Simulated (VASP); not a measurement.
# Al (P6_3/mmc) in VASP: single point with LDA

Aim: the single point of Al with LDA.

Everything below comes from runs of VASP 6.6.1. Logs are shortened: lines on timing, memory, paths and dates and some standing lists are left out, and cuts for length are marked.

## (1) The cell of the first run

It takes space group P6_3/mmc (No. 194, hexagonal). The conventional cell has a = 4.002 Å, b = 4.002 Å, c = 6.578 Å, α = 90.00°, β = 90.00°, γ = 120.00°. Within 5.3 Å of Al (site symmetry -6m2) lie 12 Al at 4.00 to 4.02 Å.

## (2) Single point, LDA

INCAR reads:

```
SYSTEM = Al
  ALGO = Normal
  EDIFF = 1E-6
  ENCUT = 500
  GGA = CA
  GGA_COMPAT = .FALSE.
  ISIF = 2
  ISMEAR = -1
  LASPH = .TRUE.
  LCHARG = .FALSE.
  LREAL = .FALSE.
  LWAVE = .FALSE.
  NBANDS = 10
  NELM = 120
  PREC = Accurate
  SIGMA = 0.1
```

KPOINTS reads:

```
k-points
0
G
  6 6 3
  0 0 0
```

POSCAR reads:

```
Al
1.0
    4.0023940000      0.0000000000      0.0000000000
   -2.0011970000      3.4661750000      0.0000000000
    0.0000000000      0.0000000000      6.5778050000
Al
2
Direct
    0.3333333333      0.6666666667      0.0006830000
    0.6666666667      0.3333333333      0.5006830000
```

Potentials or basis: VASP PAW LDA potentials, release 64 (Al).

Run with:

```bash
$ cat potpaw_LDA.64/Al/POTCAR > POTCAR
$ mpirun -np 1 vasp_std > vasp.out
```

OUTCAR:

```text
SYSTEM = Al
   EDIFF = 1E-6
   ENCUT = 500
   GGA = CA
   ISIF = 2
   ISMEAR = -1
   LASPH = .TRUE.
   LREAL = .FALSE.
   NELM = 120
   PREC = Accurate

 ion  position               nearest neighbor table
   1  0.333  0.667  0.001-
   2  0.667  0.333  0.501-

  LATTYP: Found a hexagonal cell.
 ALAT       =     4.0023940000
 C/A-ratio  =     1.6434676346

  Lattice vectors:

 A1 = (   4.0023940000,   0.0000000000,   0.0000000000)
 A2 = (  -2.0011970000,   3.4661750000,   0.0000000000)
 A3 = (   0.0000000000,   0.0000000000,   6.5778050000)

Analysis of symmetry for initial positions (statically):
=====================================================================
 Subroutine PRICEL returns:
 Original cell was already a primitive cell.

 Routine SETGRP: Setting up the symmetry group for a
 hexagonal supercell.

 Subroutine GETGRP returns: Found 24 space group operations
 (whereof  6 operations were pure point group operations)
 out of a pool of 24 trial point group operations.

The static configuration has the point symmetry C_3v.
 The point group associated with its full space group is D_6h.

Analysis of symmetry for dynamics (positions and initial velocities):
=====================================================================
 Subroutine PRICEL returns:
 Original cell was already a primitive cell.

 Routine SETGRP: Setting up the symmetry group for a
 hexagonal supercell.

 Subroutine GETGRP returns: Found 24 space group operations
 (whereof  6 operations were pure point group operations)
 out of a pool of 24 trial point group operations.

The dynamic configuration has the point symmetry C_3v.
 The point group associated with its full space group is D_6h.

 Subroutine INISYM returns: Found 24 space group operations
 (whereof  6 operations are pure point group operations),
 and found     1 'primitive' translations

----------------------------------------------------------------------------------------

                                     Primitive cell

  volume of cell :      91.2539

  direct lattice vectors                    reciprocal lattice vectors
     4.002394000  0.000000000  0.000000000     0.249850464  0.144251228  0.000000000
    -2.001197000  3.466175000  0.000000000     0.000000000  0.288502456  0.000000000
     0.000000000  0.000000000  6.577805000     0.000000000  0.000000000  0.152026398

  length of vectors
     4.002394000  4.002394104  6.577805000     0.288502463  0.288502456  0.152026398

  position of ions in fractional coordinates (direct lattice)
     0.333333333  0.666666667  0.000683000
     0.666666667  0.333333333  0.500683000

  ion indices of the primitive-cell ions
   primitive index   ion index
                 1           1
                 2           2

----------------------------------------------------------------------------------------

 KPOINTS: k-points

Automatic generation of k-mesh.
 Grid dimensions read from file:
 generate k-points for:    6    6    3

 Generating k-lattice:

  Cartesian coordinates                     Fractional coordinates (reciprocal lattice)
     0.041641744  0.024041871  0.000000000     0.166666667  0.000000000  0.000000000
     0.000000000  0.048083743  0.000000000     0.000000000  0.166666667  0.000000000
     0.000000000  0.000000000  0.050675466     0.000000000  0.000000000  0.333333333

  Length of vectors
     0.048083744  0.048083743  0.050675466

  Shift w.r.t. Gamma in fractional coordinates (k-lattice)
     0.000000000  0.000000000  0.000000000

 Subroutine IBZKPT returns following result:
 ===========================================

 Found     14 irreducible k-points:

 Following reciprocal coordinates:
            Coordinates               Weight
  0.000000  0.000000  0.000000      1.000000
  0.166667  0.000000  0.000000      6.000000
  0.333333  0.000000  0.000000      6.000000
  0.500000  0.000000  0.000000      3.000000
  0.166667  0.166667  0.000000      6.000000
  0.333333  0.166667  0.000000     12.000000
  0.333333  0.333333  0.000000      2.000000
  0.000000  0.000000  0.333333      2.000000
  0.166667  0.000000  0.333333     12.000000
  0.333333  0.000000  0.333333     12.000000
  0.500000  0.000000  0.333333      6.000000
  0.166667  0.166667  0.333333     12.000000
  0.333333  0.166667  0.333333     24.000000
  0.333333  0.333333  0.333333      4.000000
   k-points           NKPTS =     14   k-points in BZ     NKDIM =     14   number of bands    NBANDS=     10
   number of dos      NEDOS =    301   number of ions     NIONS =      2
   total plane-waves  NPLWV =  43200
   dimension x,y,z NGX =    30 NGY =   30 NGZ =   48
   dimension x,y,z NGXF=    60 NGYF=   60 NGZF=   96
   ions per type =               2
   NGX,Y,Z   is equivalent  to a cutoff of  12.46, 12.46, 12.13 a.u.
   NGXF,Y,Z  is equivalent  to a cutoff of  24.92, 24.92, 24.26 a.u.
 SYSTEM =  Al
   PREC   = accura    normal or accurate (medium, high low for compatibility)
   ISTART =      0    job   : 0-new  1-cont  2-samecut
   ICHARG =      2    charge: 1-file 2-atom 10-const
   ISPIN  =      1    spin polarized calculation?
   LNONCOLLINEAR =      F non collinear calculations
   LSORBIT =      F    spin-orbit coupling
   LASPH  =      T    aspherical Exc in radial PAW
   ENCUT  =  500.0 eV  36.75 Ry    6.06 a.u.   7.30  7.30 11.99*2*pi/ulx,y,z
   NELM   =    120;   NELMIN=  2; NELMDL= -5     # of ELM steps
   EDIFF  = 0.1E-05   stopping-criterion for ELM
   LREAL  =      F    real-space projection
   EDIFFG = 0.1E-04   stopping-criterion for IOM
   NSW    =      0    number of steps for IOM
   IBRION =     -1    ionic relax: 0-MD 1-quasi-New 2-CG
   NFREE  =      0    steps in history (QN), initial steepest desc. (CG)
   ISIF   =      2    stress and relaxation
   ISYM   =      2    0-nonsym 1-usesym 2-fastsym
   POTIM  = 0.5000    time-step for ionic-motion
   TEBEG  =    0.0;   TEEND  =   0.0 temperature during run
   PSTRESS=    0.0 pullay stress
   NELECT =       6.0000    total number of electrons
   NUPDOWN=      -1.0000    fix difference up-down
   EMIN   =  10.00;   EMAX   =-10.00  energy-range for DOS
   EFERMI =   0.00;   METHOD = LEGACY
   ISMEAR =    -1;   SIGMA  =   0.10  broadening in eV -4-tet -1-fermi 0-gaus
   EFERMI_NEDOS =   21; number of points for ismear=-14 and -15
   IALGO  =     38    algorithm
   IMIX   =      4    mixing-type and parameters
     AMIX     =   0.40;   BMIX     =  1.00
     AMIX_MAG =   1.60;   BMIX_MAG =  1.00
  volume/ion in A,a.u.               =      45.63       307.91
  Fermi-wavevector in a.u.,A,eV,Ry     =   0.660757  1.248649  5.940293  0.436599
  Thomas-Fermi vector in A             =   1.733304
   LORBIT       =      0    0 simple, 1 ext, 2 COOP (PROOUT), +10 PAW based schemes
   GGA     = CA    functional components
   LHFCALC =     F    Hartree Fock is set to
   AEXX    =    0.0000 exact exchange contribution
   IVDW    =     0    specifies the selected vdW correction
   LEPSILON=     F    determine dielectric tensor
   LRPA    =     F    only Hartree local field effects (RPA)
 non-spin polarized calculation
  energy-cutoff  :      500.00
  volume of cell :       91.25
 maximum number of plane-waves:      2352
 NGX is ok and might be reduce to    30
   NGX = 15   NGY = 15   NGZ = 23

 number of electron       6.0000000 magnetization

 Free energy of the ion-electron system (eV)
  ---------------------------------------------------
  ext. energy  EPLUGINS =         0.00000000
  ---------------------------------------------------
  free energy    TOTEN  =        -4.74224009 eV

  energy without entropy =       -4.67004876  energy(sigma->0) =       -4.70614442

 E-fermi :   0.6036     XC(G=0):  -7.0230

 val. band max:        0.5875155273   @ k =   0.3333   0.0000   0.0000
 cond. band min:       0.8173128108   @ k =   0.0000   0.0000   0.3333
 fundamental gap:      0.2297972836
 Fermi energy:         0.6035917840

 k-point     1 :       0.0000    0.0000    0.0000
  band No.  band energies     occupation
      1      -5.3891      2.00000
      2      -3.1216      2.00000
      3      -0.7800      2.00000
      4       4.9096      0.00000
      5       4.9096      0.00000
      6       5.6894      0.00000
      7       5.6894      0.00000
      8       5.7153      0.00000
      9       7.4086      0.00000
     10       8.7504      0.00000

 k-point     2 :       0.1667    0.0000    0.0000
  band No.  band energies     occupation
      1      -5.0783      2.00000
      2      -2.8562      2.00000
      3      -0.4700      1.99996
      4       2.9137      0.00000
      5       4.2099      0.00000
      6       4.3840      0.00000
      7       5.4115      0.00000
      8       5.6043      0.00000
      9       7.1511      0.00000
     10       8.8326      0.00000

 k-point     3 :       0.3333    0.0000    0.0000
  band No.  band energies     occupation
      1      -4.1826      2.00000
      2      -2.2445      2.00000
      3       0.4324      1.69423
      4       0.5875      1.08021
      5       2.2946      0.00000
      6       3.4522      0.00000
      7       4.0315      0.00000
      8       5.1330      0.00000
      9       5.8412      0.00000
     10       7.6854      0.00000

 k-point     4 :       0.5000    0.0000    0.0000
  band No.  band energies     occupation
      1      -3.1762      2.00000
      2      -2.3879      2.00000
      3       0.0285      1.99366
      4       0.9244      0.07774
      5       1.4688      0.00035
      6       2.6229      0.00000
      7       3.1779      0.00000
      8       4.9179      0.00000
      9       5.4106      0.00000
     10       7.4838      0.00000
[... 92 lines left out ...]
 k-point    12 :       0.1667    0.1667    0.3333
  band No.  band energies     occupation
      1      -4.1412      2.00000
      2      -3.2221      2.00000
      3       1.1451      0.00886
      4       2.1122      0.00000
      5       2.3158      0.00000
      6       2.9608      0.00000
      7       3.6775      0.00000
      8       4.5599      0.00000
      9       7.5811      0.00000
     10       7.8941      0.00000

 k-point    13 :       0.3333    0.1667    0.3333
  band No.  band energies     occupation
      1      -3.0960      2.00000
      2      -2.4314      2.00000
      3      -0.0690      1.99760
      4       0.5695      1.16876
      5       1.8264      0.00001
      6       2.6480      0.00000
      7       3.1382      0.00000
      8       4.4554      0.00000
      9       6.7680      0.00000
     10       7.7240      0.00000

 k-point    14 :       0.3333    0.3333    0.3333
  band No.  band energies     occupation
      1      -2.3278      2.00000
      2      -2.3278      2.00000
      3       0.3862      1.79572
      4       0.4143      1.73819
      5       0.4143      1.73819
      6       1.3249      0.00147
      7       3.9645      0.00000
      8       3.9645      0.00000
      9       6.5830      0.00000
     10       7.9925      0.00000

------------------------ aborting loop because EDIFF is reached ----------------------------------------

  FORCE on cell =-STRESS in cart. coord.  units (eV):
  Direction    XX          YY          ZZ          XY          YZ          ZX
  --------------------------------------------------------------------------------------
  -------------------------------------------------------------------------------------
  Total       -3.8621260     -3.8621263     -4.3987600      0.0000000     -0.0000000      0.0000000
  in kB      -67.8087445    -67.8087492    -77.2306222      0.0000000     -0.0000000      0.0000000
  external PRESSURE =     -70.9493720 kB  Pullay stress =       0.0000000 kB

 VOLUME and BASIS-vectors are now :
 -----------------------------------------------------------------------------
  energy-cutoff  :      500.00
  volume of cell :       91.25
      direct lattice vectors                 reciprocal lattice vectors
     4.002394000  0.000000000  0.000000000     0.249850464  0.144251228  0.000000000
    -2.001197000  3.466175000  0.000000000     0.000000000  0.288502456  0.000000000
     0.000000000  0.000000000  6.577805000     0.000000000  0.000000000  0.152026398

 POSITION                                       TOTAL-FORCE (eV/Angst)
 -----------------------------------------------------------------------------------
     -0.00000      2.31078      0.00449         0.000000     -0.000000      0.000000
      2.00120      1.15539      3.29340        -0.000000      0.000000      0.000000
 -----------------------------------------------------------------------------------
    total drift:                               -0.000000      0.000000     -0.000023

  FREE ENERGIE OF THE ION-ELECTRON SYSTEM (eV)
  ---------------------------------------------------
  free  energy   TOTEN  =        -4.7422400896 eV

  energy  without entropy=       -4.6700487603  energy(sigma->0) =       -4.70614442
```

Run time: 12 s. Hardware: 1 thread of Intel Xeon 8259CL, shared host; peak memory 0.16 GiB.

Results:

```yaml
Free_energy: -4.7422 eV
Pressure: -7.1 GPa
Band_gap_on_the_k_mesh: zero (band 3 reaches 1.15 eV, above the bottom of band 4 at -0.04 eV)
```

Levels at points of the mesh, in eV from the Fermi level:
| k point | band 1 | band 2 | band 3 | band 4 | band 5 | band 6 | band 7 |
| --- | --- | --- | --- | --- | --- | --- | --- |
| (0.00, 0.00, 0.00) | -5.99 | -3.73 | -1.38 | 4.31 | 4.31 | 5.09 | 5.09 |
| (0.50, 0.00, 0.00) | -3.78 | -2.99 | -0.58 | 0.32 | 0.87 | 2.02 | 2.57 |
